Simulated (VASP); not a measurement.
Here is a VASP 6.6.1 calculation.

File INCAR:

```
SYSTEM = FeGe2
PREC = Accurate ; ENCUT = 520
EDIFF = 1E-8 ; ISMEAR = -1
SIGMA = 0.05 ; LREAL = .FALSE.
LASPH = .TRUE. ; NELM = 200
ALGO = Normal ; ISIF = 2
LWAVE = .FALSE. ; LCHARG = .FALSE.
ISPIN = 2 ; MAGMOM = 2.5 2.5 0 0 0 0
LORBIT = 11 ; LMAXMIX = 4
GGA = PS ; LEFG = .TRUE.
NBANDS = 49 ; GGA_COMPAT = .FALSE.
```

The input KPOINTS:

```
Automatic mesh
0
G
  3 3 3
  0 0 0
```

The input POSCAR:

```
FeGe2
1.0
   -2.9595565636      2.9595565636      2.4514030100
    2.9595565636     -2.9595565636      2.4514030100
    2.9595565636      2.9595565636     -2.4514030100
Fe Ge
2 4
Direct
    0.7500000000      0.7500000000      0.0000000000
    0.2500000000      0.2500000000      0.0000000000
    0.1548926100      0.6548926100      0.8097852200
    0.3451073900      0.1548926100      0.5000000000
    0.6548926100      0.8451073900      0.5000000000
    0.8451073900      0.3451073900      0.1902147800
```

Potentials or basis: VASP PAW PBE potentials, release 64 (Fe, Ge_d).

The run is started by

```sh
$ cat potpaw_PBE.64/Fe/POTCAR potpaw_PBE.64/Ge_d/POTCAR > POTCAR
$ mpirun -np 1 vasp_std > vasp.out
```

Estimate the site moments.

Fe +1.15; Ge -0.05 μB.

Predict the pressure.

-5.5 GPa.

Estimate the net moment.

2.04 μB per cell.

Predict the largest force.

0.193 eV/Å.

Electric field gradients, principal values (V/Å²):
```
atom   least  middle  greatest (by size)
1 Fe   8.522   8.523             -17.045
2 Fe   8.522   8.523             -17.045
3 Ge  13.008  58.182             -71.190
4 Ge  13.015  58.183             -71.198
5 Ge  13.015  58.183             -71.198
6 Ge  13.008  58.182             -71.190
```

Caveat: the k points lie up to 0.55 Å⁻¹ apart; without QUAD_EFG the Cq values of the log hold for a quadrupole moment of 1 mb, not for the nuclei; the PAW data sets were made with another functional, which shifts forces and pressure a little.

The VASP run behind this (6 atoms in its input) needed 1.8 min of wall time on one MPI rank of Intel Xeon 8481C. The host was shared, so the time is rough.
